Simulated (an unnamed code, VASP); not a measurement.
# Two plane-wave programs on ZnO

INCAR

```
SYSTEM = ZnO
ALGO = Normal
EDIFF = 1E-6
ENCUT = 1340
GGA = PE
GGA_COMPAT = .False.
ISIF = 2
ISMEAR = -1
LASPH = .True.
LCHARG = .False.
LREAL = .False.
LWAVE = .False.
NBANDS = 26
NELM = 120
PREC = Accurate
SIGMA = 0.05
```

The input KPOINTS:

```
k-points
0
Gamma
  7 7 4
  0 0 0
```

POSCAR

```
ZnO
1.0
    3.2493987200      0.0000000000      0.0000000000
   -1.6246993600      2.8140618400      0.0000000000
    0.0000000000      0.0000000000      5.2038000000
Zn O
2 2
Direct
    0.3333333300      0.6666666700      0.0000000000
    0.6666666700      0.3333333300      0.5000000000
    0.3333333300      0.6666666700      0.3830000000
    0.6666666700      0.3333333300      0.8830000000
```

Input for the unnamed code:

```yaml
crystal:
  lattice:
    - [3.24939872, 0.0, 0.0]
    - [-1.62469936, 2.81406184, 0.0]
    - [0.0, 0.0, 5.2038]
  atoms:
    - { symbol: Zn, position: [0.33333333, 0.66666667, 0.0] }
    - { symbol: Zn, position: [0.66666667, 0.33333333, 0.5] }
    - { symbol: O, position: [0.33333333, 0.66666667, 0.383] }
    - { symbol: O, position: [0.66666667, 0.33333333, 0.883] }
hamiltonian:
  xc: pbe
  pseudopotentials: { kind: paw }
basis:
  ecutwfc: 420
kpoints:
  mp_grid: { grid: [7, 7, 4] }
scf:
  occupations: { method: fermi_dirac, width: 0.05 }
  lower_state_search: "off"
output:
  forces: true
  stress: true
  write_density: true
  write_potential: true
  elf: true
  volumetric_format: npy
```

Alike in both runs: task single point; functional PBE; k mesh 7 × 7 × 4; occupations fermi-dirac, width 0.05 eV; no spin polarisation.

|  | VASP | unnamed code |
| --- | --- | --- |
| version | VASP 6.6.1 | unnamed code |
| potentials or method | VASP PAW PBE potentials, release 64 (Zn, O_h) | PAW, plane waves, scalar-relativistic |
| plane-wave cutoff (eV) | 1340 | 420 |
| valence electrons in the cell | 36 | 36 |

```csv
,VASP,unnamed code,unnamed code less VASP
pressure (GPa),5.8,4.9,-0.90
"traceless stress, the component that is largest in VASP (GPa)",-0.13,-0.08,+0.049
rms of the force components (eV/Å),0.036,0.034,-0.0016
```

Atom by atom the forces differ by 0.002 eV/Å (rms over components). The functional is the same, so the differences come from potentials, cutoffs and numerics.

How long it took:

|  | unnamed code | VASP |
| --- | --- | --- |
| wall time | 5.5 s | not given |
| run on | 2 threads | 1 core |
| processor | Intel Xeon Platinum 8259CL (Skylake/Cascade Lake) | Intel Xeon Platinum 8488C (Sapphire Rapids) |
| launch command | `dft run input.yaml --threads 2 --pin off --max-ram 5120MiB --backend cpu --events-out ev --progress --plain --runs-dir out` | `mpirun -np 1 vasp_std > vasp.out` |

Each time is that of a single run on a shared host, so it is rough. A run may also have computed things that aren't shown. The unnamed code was a development build.
